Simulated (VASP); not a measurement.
Write the native input for VASP 6.6.1 that does the following.

| Property | Result |
| --- | --- |
| Task | electric field gradients |
| Functional | PBE |
| Potentials or basis | VASP PAW PBE potentials, release 64 (Fe, Ni) |
| Cutoff | 520 eV |
| k mesh | 12 × 12 × 12 |
| Occupations | gaussian, width 0.05 eV |
| Spin | collinear spin, ferromagnetic start |
| Starting moments | [3.2, 0.75, 0.75, 0.75] μB |
| Dipole correction | no |
| Further INCAR settings | ALGO = Fast; EDIFF = 1e-08; NBANDS = 31 |

The structure of FeNi3 lies in POSCAR:

```
FeNi3
1.0
    3.5433718917      0.0000000000      0.0000000000
    0.0000000000      3.5433718917      0.0000000000
    0.0000000000      0.0000000000      3.5433718917
Fe Ni
1 3
Direct
    0.0000000000      0.0000000000      0.0000000000
    0.0000000000      0.5000000000      0.5000000000
    0.5000000000      0.0000000000      0.5000000000
    0.5000000000      0.5000000000      0.0000000000
```

The input as run:

INCAR

```
SYSTEM = FeNi3
ALGO     = Fast           ! electronic algorithm
EDIFF    = 1E-8           ! SCF threshold, eV
ENCUT    = 520            ! plane-wave cutoff, eV
GGA      = PE             ! functional
ISIF     = 2              ! what is computed and relaxed
ISMEAR   = 0              ! smearing method
ISPIN    = 2              ! spin polarisation
LASPH    = .TRUE.         ! aspherical terms in the spheres
LCHARG   = .FALSE.        ! write CHGCAR
LEFG     = .TRUE.       
LMAXMIX  = 4              ! l up to which the mixer works
LORBIT   = 11             ! projections on sites
LREAL    = .FALSE.        ! projectors in reciprocal space
LWAVE    = .FALSE.        ! write WAVECAR
MAGMOM   = 3.2 0.75 0.75 0.75 ! initial moments
NBANDS   = 31             ! bands
NELM     = 150            ! most SCF steps
PREC     = Accurate       ! precision mode
SIGMA    = 0.05           ! smearing width, eV
```

KPOINTS

```
k-points
0
G
  12 12 12
  0 0 0
```

Potentials or basis: VASP PAW PBE potentials, release 64 (Fe, Ni).

Command:

```sh
$ cat potpaw_PBE.64/Fe/POTCAR potpaw_PBE.64/Ni/POTCAR > POTCAR
$ mpirun -np 1 vasp_std > vasp.out
```

Results of the run:

| Item | Value |
| --- | --- |
| Pressure | -0.1 GPa |
| Net moment | 4.79 μB per cell |
| Site moments | Fe +2.91; Ni +0.64 μB |
| Largest electric field gradient by atom | Fe -0.0; Ni +1.7 V/Å² |
| Valence electrons inside the program's atomic spheres | Fe 7.09; Ni 9.34 |

Caveat: without QUAD_EFG the Cq values of the log hold for a quadrupole moment of 1 mb, not for the nuclei.

It took 3.6 min on 1 thread of Intel Xeon 8481C, with other jobs on the host, peak memory 0.3 GiB.
